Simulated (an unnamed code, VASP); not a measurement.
**Mn2FeSe3: VASP beside the unnamed code**

```xyz
6
Lattice="3.5257 0.0000 0.0000 -1.7629 3.0534 0.0000 0.0000 0.0000 8.5645" Properties=species:S:1:pos:R:3 pbc="T T T"
Se    0.0000    0.0000    4.2823
Se    1.7629    1.0178    7.1891
Se    0.0000    2.0356    1.3754
Fe    0.0000    0.0000    0.0000
Mn    1.7629    1.0178    2.8538
Mn    0.0000    2.0356    5.7107
```

Alike in both runs: task single point; functional PBE; k mesh 9 × 9 × 3; occupations fermi-dirac, width 0.05 eV; collinear spin.

```csv
,VASP,unnamed code
version,VASP 6.6.1,unnamed code
potentials or method,"VASP PAW PBE potentials, release 64 (Se, Fe, Mn_pv)",unnamed-code PAW
plane-wave cutoff (eV),520,420
valence electrons in the cell,52,94
```

VASP gave:

- gap on the k mesh at the Fermi level (eV): none
- pressure (GPa): 18.0
- traceless stress, the component that is largest in VASP (GPa): 1.24
- rms of the force components (eV/Å): 0.159
- net moment per atom (μB): 0.41
- size of the moment on the site where the two differ most (μB): 3.61

Q: Estimate the unnamed code's values.

A: gap on the k mesh at the Fermi level (eV): none; pressure (GPa): 17.9; traceless stress, the component that is largest in VASP (GPa): 1.24; rms of the force components (eV/Å): 0.158; net moment per atom (μB): 0.42; size of the moment on the site where the two differ most (μB): 3.52.

Site moments also hang on the region over which each program counts them. Atom by atom the forces differ by 0.004 eV/Å (rms over components). A gap of «none» marks a metal or a gap that the smearing closes. The functional is the same, so the differences come from potentials, cutoffs and numerics. VASP's potentials hold 52 valence electrons a cell and the unnamed code's 94, so a difference there can come from the potentials and not from the codes.

Time and hardware:

- unnamed code: 46 s of wall time on 2 threads of an Arm Neoverse V1, started by `dft run input.yaml --threads 2 --pin off --max-ram 5632MiB --backend cpu --events-out ev --progress --plain --runs-dir out`.

Each time is that of a single run on a host shared with other jobs, which can slow it. A time includes anything else that the run computed. The unnamed code was a development build. These times show the scale of the cost.
